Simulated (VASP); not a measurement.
A run of VASP 6.6.1:

File INCAR:

```
SYSTEM = HfSi2
ALGO = Normal ; EDIFF = 1E-7
EDIFFG = -0.01 ; ENCUT = 500
GGA = PE ; GGA_COMPAT = .FALSE.
IBRION = 2 ; ISIF = 3
ISMEAR = 0 ; LASPH = .TRUE.
LCHARG = .FALSE. ; LREAL = .FALSE.
LWAVE = .FALSE. ; NELM = 120
NELMIN = 4 ; NSW = 100
PREC = Accurate ; SIGMA = 0.1
```

KPOINTS

```
k-points
0
G
  10 10 10
  0 0 0
```

File POSCAR:

```
HfSi2
1.0
    1.8527798314     -7.2692261298      0.0000000000
    1.8527798314      7.2692261298      0.0000000000
    0.0000000000      0.0000000000      3.6512467842
Hf Si
2 4
Direct
    0.8951302007      0.1048697993      0.7500000000
    0.1048697993      0.8951302007      0.2500000000
    0.5545934437      0.4454065563      0.7500000000
    0.4454065563      0.5545934437      0.2500000000
    0.2501194988      0.7498805012      0.7500000000
    0.7498805012      0.2501194988      0.2500000000
```

Potentials or basis: VASP PAW PBE potentials, release 64 (Hf_pv, Si).

The run is started by

```sh
$ cat potpaw_PBE.64/Hf_pv/POTCAR potpaw_PBE.64/Si/POTCAR > POTCAR
$ mpirun -np 1 vasp_std > vasp.out
```

Hardware: 1 thread of Oxide Virtual Turin-like Processor, on a shared host.

Estimate the wall time of this run.

It took 40 min on 1 thread of Oxide Virtual Turin-like Processor, on a shared host, peak memory 0.5 GiB. Counts: scf iterations 56, k points 186, ion steps 7.
